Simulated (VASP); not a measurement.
## PtPb: single point with LDA

PtPb:

```
CELL_PARAMETERS angstrom
4.23579 0.00000 0.00000
-2.11789 3.66830 0.00000
0.00000 0.00000 5.43775
ATOMIC_POSITIONS crystal
Pt 0.33333 0.66667 0.25000
Pt 0.66667 0.33333 0.75000
Pb 0.00000 0.00000 0.00000
Pb 0.00000 0.00000 0.50000
```

```json
{
  "Program": "VASP 6.6.1",
  "Task": "single point",
  "Functional": "LDA",
  "Potentials or basis": "VASP PAW LDA potentials, release 64 (Pt, Pb_d)",
  "Cutoff": "520 eV",
  "k mesh": "10 × 10 × 7",
  "Occupations": "fermi-dirac, width 0.05 eV",
  "Spin": "no spin polarisation",
  "Dipole correction": "no",
  "Further INCAR settings": "ALGO = Normal; EDIFF = 1e-06; NBANDS = 32"
}
```

| Property | Result |
| --- | --- |
| Pressure | 8.3 GPa |
| Band gap on the k mesh | zero (bands 24 and 25 overlap by 2.91 eV) |

Stress tensor (GPa, compression positive):
```
-0.73  0.00  0.00
 0.00 -0.73  0.00
 0.00  0.00 26.25
```

Levels at points of the mesh, in eV from the Fermi level:
```
           k point  band 22  band 23  band 24  band 25  band 26  band 27
(0.00, 0.00, 0.00)    -2.37    -1.39     2.02     3.33     3.33     5.39
(0.50, 0.00, 0.00)    -1.83    -0.97    -0.86    -0.14     0.75     0.81
```

It took 2.1 min on 1 thread of Intel(R) Xeon(R) Platinum 8259CL CPU @ 2.50GHz (Skylake/Cascade Lake), with other jobs on the host, peak memory 0.25 GiB.

Caveat: the stress differs along the axes, from -1 to 26 GPa; spin-orbit coupling is left out, which moves the levels of the heavy elements.
